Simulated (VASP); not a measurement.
# SbAs4Au (F-43m) in VASP: single point with PBE

Aim: the single point of SbAs4Au with PBE.

Everything below comes from runs of VASP 6.6.1. Logs are shortened: lines on timing, memory, paths and dates and some standing lists are left out, and cuts for length are marked.

## (1) The cell of the first run

It takes space group F-43m (No. 216, cubic). Conventional cell: a = 7.957 Å, b = 7.957 Å, c = 7.957 Å, α = 90.00°, β = 90.00°, γ = 90.00°. Within 4.3 Å of Sb (site symmetry -43m) lie 12 As at 3.30 Å and 4 Au at 3.45 Å. Within 3.7 Å of As (site symmetry 3m) lie 6 As at 2.80 to 2.83 Å and 3 Au at 3.30 Å and 3 Sb at 3.30 Å. Au (site symmetry -43m) has 12 As at 3.30 Å and 4 Sb at 3.45 Å within 4.3 Å.

The cell was generated, and may not be a known phase.

## (2) Single point, PBE

File INCAR:

```
ALGO     = Normal         # electronic algorithm
EDIFF    = 1E-6           # SCF threshold, eV
ENCUT    = 500            # plane-wave cutoff, eV
GGA      = PE             # functional
GGA_COMPAT= False        
ISIF     = 2              # what is computed and relaxed
ISMEAR   = 0              # smearing method
LASPH    = True           # aspherical terms in the spheres
LCHARG   = False          # write CHGCAR
LREAL    = False          # projectors in reciprocal space
LWAVE    = False          # write WAVECAR
NBANDS   = 27             # bands
NELM     = 120            # most SCF steps
PREC     = Accurate       # precision mode
SIGMA    = 0.1            # smearing width, eV
```

File KPOINTS:

```
k-points
0
Gamma
  4 4 4
```

File POSCAR:

```
SbAs4Au
1.0
    0.0000000000      3.9784177021      3.9784177021
    3.9784177021      0.0000000000      3.9784177021
    3.9784177021      3.9784177021      0.0000000000
Sb As Au
1 4 1
Direct
    0.0000000000      0.0000000000      0.0000000000
    0.8730844091      0.3756385303      0.3756385303
    0.3756385303      0.3756385303      0.3756385303
    0.3756385303      0.8730844091      0.3756385303
    0.3756385303      0.3756385303      0.8730844091
    0.7500000000      0.7500000000      0.7500000000
```

Potentials or basis: VASP PAW PBE potentials, release 64 (Sb, As, Au).

The run is started by

```
> cat potpaw_PBE.64/Sb/POTCAR potpaw_PBE.64/As/POTCAR potpaw_PBE.64/Au/POTCAR > POTCAR
> mpirun -np 1 vasp_std > vasp.out
```

OUTCAR:

```text
EDIFF = 1E-6
   ENCUT = 500
   GGA = PE
   ISIF = 2
   ISMEAR = 0
   LASPH = True
   LREAL = False
   NELM = 120
   PREC = Accurate

 ion  position               nearest neighbor table
   1  0.000  0.000  0.000-   2 3.30   4 3.30   2 3.30   5 3.30   4 3.30   5 3.30   3 3.30   3 3.30
                             3 3.30   2 3.30   4 3.30   5 3.30   6 3.45   6 3.45   6 3.45   6 3.45
   2  0.873  0.376  0.376-   3 2.80   4 2.80   5 2.80   3 2.83   5 2.83   4 2.83   1 3.30   1 3.30
                             1 3.30
   3  0.376  0.376  0.376-   2 2.80   4 2.80   5 2.80   5 2.83   4 2.83   2 2.83   1 3.30   1 3.30
                             1 3.30
   4  0.376  0.873  0.376-   2 2.80   3 2.80   5 2.80   5 2.83   3 2.83   2 2.83   1 3.30   1 3.30
                             1 3.30
   5  0.376  0.376  0.873-   2 2.80   3 2.80   4 2.80   3 2.83   4 2.83   2 2.83   1 3.30   1 3.30
                             1 3.30
   6  0.750  0.750  0.750-   1 3.45   1 3.45   1 3.45   1 3.45

  LATTYP: Found a face centered cubic cell.
 ALAT       =     7.9568354042

  Lattice vectors:

 A1 = (   0.0000000000,   3.9784177021,   3.9784177021)
 A2 = (   3.9784177021,   0.0000000000,   3.9784177021)
 A3 = (   3.9784177021,   3.9784177021,   0.0000000000)

Analysis of symmetry for initial positions (statically):
=====================================================================
 Subroutine PRICEL returns:
 Original cell was already a primitive cell.

 Routine SETGRP: Setting up the symmetry group for a
 face centered cubic supercell.

 Subroutine GETGRP returns: Found 24 space group operations
 (whereof 24 operations were pure point group operations)
 out of a pool of 48 trial point group operations.

The static configuration has the point symmetry T_d .

Analysis of symmetry for dynamics (positions and initial velocities):
=====================================================================
 Subroutine PRICEL returns:
 Original cell was already a primitive cell.

 Routine SETGRP: Setting up the symmetry group for a
 face centered cubic supercell.

 Subroutine GETGRP returns: Found 24 space group operations
 (whereof 24 operations were pure point group operations)
 out of a pool of 48 trial point group operations.

The dynamic configuration has the point symmetry T_d .

 Subroutine INISYM returns: Found 24 space group operations
 (whereof 24 operations are pure point group operations),
 and found     1 'primitive' translations

----------------------------------------------------------------------------------------

                                     Primitive cell

  volume of cell :     125.9393

  direct lattice vectors                    reciprocal lattice vectors
     0.000000000  3.978417702  3.978417702    -0.125678106  0.125678106  0.125678106
     3.978417702  0.000000000  3.978417702     0.125678106 -0.125678106  0.125678106
     3.978417702  3.978417702  0.000000000     0.125678106  0.125678106 -0.125678106

  length of vectors
     5.626332271  5.626332271  5.626332271     0.217680864  0.217680864  0.217680864

  position of ions in fractional coordinates (direct lattice)
     0.000000000  0.000000000  0.000000000
     0.873084409  0.375638530  0.375638530
     0.375638530  0.375638530  0.375638530
     0.375638530  0.873084409  0.375638530
     0.375638530  0.375638530  0.873084409
     0.750000000  0.750000000  0.750000000

  ion indices of the primitive-cell ions
   primitive index   ion index
                 1           1
                 2           2
                 3           3
                 4           4
                 5           5
                 6           6

----------------------------------------------------------------------------------------

 KPOINTS: k-points

Automatic generation of k-mesh.
 Grid dimensions read from file:
 generate k-points for:    4    4    4

 Generating k-lattice:

  Cartesian coordinates                     Fractional coordinates (reciprocal lattice)
    -0.031419526  0.031419526  0.031419526     0.250000000  0.000000000  0.000000000
     0.031419526 -0.031419526  0.031419526     0.000000000  0.250000000  0.000000000
     0.031419526  0.031419526 -0.031419526     0.000000000  0.000000000  0.250000000

  Length of vectors
     0.054420216  0.054420216  0.054420216

  Shift w.r.t. Gamma in fractional coordinates (k-lattice)
     0.000000000  0.000000000  0.000000000

 Subroutine IBZKPT returns following result:
 ===========================================

 Found      8 irreducible k-points:

 Following reciprocal coordinates:
            Coordinates               Weight
  0.000000  0.000000  0.000000      1.000000
  0.250000  0.000000  0.000000      8.000000
  0.500000  0.000000  0.000000      4.000000
  0.250000  0.250000  0.000000      6.000000
  0.500000  0.250000  0.000000     24.000000
 -0.250000  0.250000  0.000000     12.000000
  0.500000  0.500000  0.000000      3.000000
 -0.250000  0.500000  0.250000      6.000000
   k-points           NKPTS =      8   k-points in BZ     NKDIM =      8   number of bands    NBANDS=     27
   number of dos      NEDOS =    301   number of ions     NIONS =      6
   total plane-waves  NPLWV =  74088
   dimension x,y,z NGX =    42 NGY =   42 NGZ =   42
   dimension x,y,z NGXF=    84 NGYF=   84 NGZF=   84
   ions per type =               1   4   1
   NGX,Y,Z   is equivalent  to a cutoff of  12.41, 12.41, 12.41 a.u.
   NGXF,Y,Z  is equivalent  to a cutoff of  24.82, 24.82, 24.82 a.u.
 SYSTEM =  unknown system
   PREC   = accura    normal or accurate (medium, high low for compatibility)
   ISTART =      0    job   : 0-new  1-cont  2-samecut
   ICHARG =      2    charge: 1-file 2-atom 10-const
   ISPIN  =      1    spin polarized calculation?
   LNONCOLLINEAR =      F non collinear calculations
   LSORBIT =      F    spin-orbit coupling
   LASPH  =      T    aspherical Exc in radial PAW
   ENCUT  =  500.0 eV  36.75 Ry    6.06 a.u.  10.26 10.26 10.26*2*pi/ulx,y,z
   NELM   =    120;   NELMIN=  2; NELMDL= -5     # of ELM steps
   EDIFF  = 0.1E-05   stopping-criterion for ELM
   LREAL  =      F    real-space projection
   EDIFFG = 0.1E-04   stopping-criterion for IOM
   NSW    =      0    number of steps for IOM
   IBRION =     -1    ionic relax: 0-MD 1-quasi-New 2-CG
   NFREE  =      0    steps in history (QN), initial steepest desc. (CG)
   ISIF   =      2    stress and relaxation
   ISYM   =      2    0-nonsym 1-usesym 2-fastsym
   POTIM  = 0.5000    time-step for ionic-motion
   TEBEG  =    0.0;   TEEND  =   0.0 temperature during run
   PSTRESS=    0.0 pullay stress
   NELECT =      36.0000    total number of electrons
   NUPDOWN=      -1.0000    fix difference up-down
   EMIN   =  10.00;   EMAX   =-10.00  energy-range for DOS
   EFERMI =   0.00;   METHOD = LEGACY
   ISMEAR =     0;   SIGMA  =   0.10  broadening in eV -4-tet -1-fermi 0-gaus
   EFERMI_NEDOS =   21; number of points for ismear=-14 and -15
   IALGO  =     38    algorithm
   IMIX   =      4    mixing-type and parameters
     AMIX     =   0.40;   BMIX     =  1.00
     AMIX_MAG =   1.60;   BMIX_MAG =  1.00
  volume/ion in A,a.u.               =      20.99       141.65
  Fermi-wavevector in a.u.,A,eV,Ry     =   1.078422  2.037922 15.823486  1.162993
  Thomas-Fermi vector in A             =   2.214360
   LORBIT       =      0    0 simple, 1 ext, 2 COOP (PROOUT), +10 PAW based schemes
   GGA     = PE    functional components
   LHFCALC =     F    Hartree Fock is set to
   AEXX    =    0.0000 exact exchange contribution
   IVDW    =     0    specifies the selected vdW correction
   LEPSILON=     F    determine dielectric tensor
   LRPA    =     F    only Hartree local field effects (RPA)
 non-spin polarized calculation
 Gauss-broadening in eV      SIGMA  =   0.10
  energy-cutoff  :      500.00
  volume of cell :      125.94
 maximum number of plane-waves:      3250
 NGX is ok and might be reduce to    42

 number of electron      36.0000003 magnetization

 Free energy of the ion-electron system (eV)
  ---------------------------------------------------
  ext. energy  EPLUGINS =         0.00000000
  ---------------------------------------------------
  free energy    TOTEN  =       -23.37093005 eV

  energy without entropy =      -23.35447794  energy(sigma->0) =      -23.36270399

 E-fermi :   6.8101     XC(G=0): -10.6885

 val. band max:        6.6101313969   @ k =   0.5000   0.5000   0.0000
 cond. band min:       6.8714704721   @ k =   0.5000   0.2500   0.0000
 fundamental gap:      0.2613390752
 Fermi energy:         6.8101408274

 k-point     1 :       0.0000    0.0000    0.0000
  band No.  band energies     occupation
      1      -7.6951      2.00000
      2      -2.5410      2.00000
      3      -2.5410      2.00000
      4      -2.5410      2.00000
      5      -1.9937      2.00000
      6      -0.1853      2.00000
[... 19 lines left out ...]
     26      11.2309      0.00000
     27      14.9232      0.00000

 k-point     2 :       0.2500    0.0000    0.0000
  band No.  band energies     occupation
      1      -7.3424      2.00000
      2      -4.0400      2.00000
      3      -2.6695      2.00000
      4      -2.6695      2.00000
      5      -2.1359      2.00000
      6       0.7587      2.00000
[... 19 lines left out ...]
     26      11.4095      0.00000
     27      12.5772      0.00000

 k-point     3 :       0.5000    0.0000    0.0000
  band No.  band energies     occupation
      1      -6.7081      2.00000
      2      -5.3053      2.00000
      3      -2.7834      2.00000
      4      -2.7834      2.00000
      5      -2.3065      2.00000
      6       1.1315      2.00000
[... 114 lines left out ...]
      1      -5.9441      2.00000
      2      -5.8437      2.00000
      3      -3.1001      2.00000
      4      -3.1001      2.00000
      5      -3.0279      2.00000
      6       0.8414      2.00000
[... 19 lines left out ...]
     26      11.3821      0.00000
     27      11.7174      0.00000

 k-point     8 :      -0.2500    0.5000    0.2500
  band No.  band energies     occupation
      1      -5.8711      2.00000
      2      -5.8163      2.00000
      3      -3.9758      2.00000
      4      -3.2436      2.00000
      5      -1.8236      2.00000
      6       1.8091      2.00000
[... 19 lines left out ...]
     26       9.9853      0.00000
     27      11.5094      0.00000

------------------------ aborting loop because EDIFF is reached ----------------------------------------

  FORCE on cell =-STRESS in cart. coord.  units (eV):
  Direction    XX          YY          ZZ          XY          YZ          ZX
  --------------------------------------------------------------------------------------
  -------------------------------------------------------------------------------------
  Total       -0.0385734     -0.0385734     -0.0385734     -0.0000000      0.0000000     -0.0000000
  in kB       -0.4907239     -0.4907239     -0.4907239     -0.0000000      0.0000000     -0.0000000
  external PRESSURE =      -0.4907239 kB  Pullay stress =       0.0000000 kB

 VOLUME and BASIS-vectors are now :
 -----------------------------------------------------------------------------
  energy-cutoff  :      500.00
  volume of cell :      125.94
      direct lattice vectors                 reciprocal lattice vectors
     0.000000000  3.978417702  3.978417702    -0.125678106  0.125678106  0.125678106
     3.978417702  0.000000000  3.978417702     0.125678106 -0.125678106  0.125678106
     3.978417702  3.978417702  0.000000000     0.125678106  0.125678106 -0.125678106

 POSITION                                       TOTAL-FORCE (eV/Angst)
 -----------------------------------------------------------------------------------
      0.00000      0.00000      0.00000         0.000000      0.000000      0.000000
      2.98889      4.96794      4.96794         0.004962     -0.004962     -0.004962
      2.98889      2.98889      2.98889         0.004962      0.004962      0.004962
      4.96794      2.98889      4.96794        -0.004962      0.004962     -0.004962
      4.96794      4.96794      2.98889        -0.004962     -0.004962      0.004962
      5.96763      5.96763      5.96763         0.000000      0.000000      0.000000
 -----------------------------------------------------------------------------------
    total drift:                               -0.000000     -0.000000     -0.000000

  FREE ENERGIE OF THE ION-ELECTRON SYSTEM (eV)
  ---------------------------------------------------
  free  energy   TOTEN  =       -23.3709300471 eV

  energy  without entropy=      -23.3544779397  energy(sigma->0) =      -23.36270399
```

It took 31 s on 1 thread of Intel Xeon 8481C, shared host; peak memory 0.26 GiB.

Results:

```
Free energy            : -23.3709 eV
Pressure               : 0.0 GPa
Largest force          : 0.009 eV/Å
Band gap on the k mesh : zero (bands 18 and 19 overlap by 1.57 eV)
```

Forces in eV/Å, atoms in the order of the input:
```
Sb   0.000  0.000  0.000
As   0.005 -0.005 -0.005
As   0.005  0.005  0.005
As  -0.005  0.005 -0.005
As  -0.005 -0.005  0.005
Au   0.000  0.000  0.000
```

Caveat: spin-orbit coupling is left out, which moves the levels of the heavy elements.

The gap in the log of VASP goes by the Fermi energy; the results here count the filled bands.